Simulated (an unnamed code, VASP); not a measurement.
# Two plane-wave programs on AlZn

Contents of INCAR:

```
SYSTEM = AlZn
  PREC = Accurate
  ENCUT = 600
  EDIFF = 1E-7
  ISMEAR = 0
  SIGMA = 0.1
  LREAL = .False.
  LASPH = .True.
  NELM = 60
  ALGO = Fast
  ISIF = 3
  LWAVE = .False.
  LCHARG = .False.
  GGA = PE
  IBRION = 2
  NSW = 100
  EDIFFG = -0.01
```

KPOINTS

```
regular mesh
0
Gamma
  18 18 18
  0 0 0
```

POSCAR

```
AlZn
1.0
    0.0000000000      2.6520431719      2.6520431719
    2.6520431719      0.0000000000      2.6520431719
    2.6520431719      2.6520431719      0.0000000000
Al Zn
1 1
Direct
    0.0000000000      0.0000000000      0.0000000000
    0.5000000000      0.5000000000      0.5000000000
```

Input for the unnamed code:

```yaml
crystal:
  lattice:
    - [0.0, 2.6520431719, 2.6520431719]
    - [2.6520431719, 0.0, 2.6520431719]
    - [2.6520431719, 2.6520431719, 0.0]
  atoms:
    - { symbol: Al, position: [0.0, 0.0, 0.0] }
    - { symbol: Zn, position: [0.5, 0.5, 0.5] }
basis:
  ecutwfc: 420
kpoints:
  mp_grid: { grid: [18, 18, 18] }
hamiltonian:
  xc: pbe
scf:
  occupations: { method: gaussian, width: 0.1 }
output:
  forces: true
  stress: true
  eigenvalues: true
relax:
  adjacent_minimum: "off"
  f_tol: 0.01
  max_steps: 80
  cell: { stress_tol: 0.05 }
```

Alike in both runs: task relaxation of cell and atoms; functional PBE; k mesh 18 × 18 × 18; occupations gaussian, width 0.1 eV; no spin polarisation.

|  | VASP | unnamed code |
| --- | --- | --- |
| version | VASP 6.6.1 | unnamed code |
| potentials or method | VASP PAW PBE potentials, release 64 (Al, Zn) | scalar-relativistic, plane waves, PAW |
| plane-wave cutoff (eV) | 600 | 420 |
| valence electrons in the cell | 15 | 15 |

The unnamed code gave:

- gap on the k mesh at the Fermi level, each at its own relaxed structure (eV): none
- relaxed volume (Å³/atom): 18.70
- relaxed length of the cell vector where the two differ most in proportion (Å): 3.754

Q: What did VASP give for the same quantities?

A: gap on the k mesh at the Fermi level, each at its own relaxed structure (eV): none; relaxed volume (Å³/atom): 18.73; relaxed length of the cell vector where the two differ most in proportion (Å): 3.756.

A gap of «none» marks a metal or a gap that the smearing closes.

Time and hardware:

- unnamed code: 17 s of wall time on 1 thread of an Arm Neoverse V1, started by `dft run input.yaml --threads 1 --pin off --max-ram 2560MiB --backend cpu --events-out ev --progress --plain --runs-dir out`.

Each run was timed once on a shared host, so it is rough. The unnamed code's time covers its whole relaxation, of 3 steps. The unnamed code was a development build. These times show the scale of the cost.
